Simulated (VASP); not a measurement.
Here is a VASP 6.6.1 calculation.

Contents of INCAR:

```
SYSTEM = InAs
ALGO = Normal
DIPOL = 0.5 0.5 0.500
EDIFF = 1E-6
ENCUT = 400
GGA = PE
GGA_COMPAT = .False.
IDIPOL = 3
ISIF = 2
ISMEAR = 0
IVDW = 12
LASPH = .True.
LCHARG = .True.
LDIPOL = .True.
LELF = .True.
LREAL = .False.
LVACPOTAV = .True.
LVHAR = .True.
LWAVE = .False.
NBANDS = 16
NELM = 120
NELMDL = -8
PREC = Accurate
SIGMA = 0.01
```

KPOINTS

```
k-points
0
Gamma
  12 12 1
  0 0 0
```

Contents of POSCAR:

```
InAs
1.0
    4.1620196274      0.0000000000      0.0000000000
   -2.0810098137      3.6044147283      0.0000000000
    0.0000000000      0.0000000000     28.0000000000
In As
1 1
Direct
    0.3333333333      0.6666666667      0.5143257663
    0.6666666667      0.3333333333      0.4856742337
```

Potentials or basis: VASP PAW PBE potentials, release 64 (In_d, As).

Command:

```sh
$ cat potpaw_PBE.64/In_d/POTCAR potpaw_PBE.64/As/POTCAR > POTCAR
$ mpirun -np 1 vasp_std > vasp.out
```

(1) Estimate the dispersion energy per atom.

(2) What does it give for the band gap on the k mesh?

Answers

(1) -0.146 eV.

(2) 1.20 eV.

Caveat: the cell differs from its parent crystal (biaxial strain -0.040, then relaxed in part); spin-orbit coupling is left out, which moves the levels of the heavy elements.

The PBE+D3(BJ) single point behind this (2 atoms in its input) took 3.1 min on one MPI rank of Intel Xeon 8481C. The host was shared with other jobs, which can slow a run.
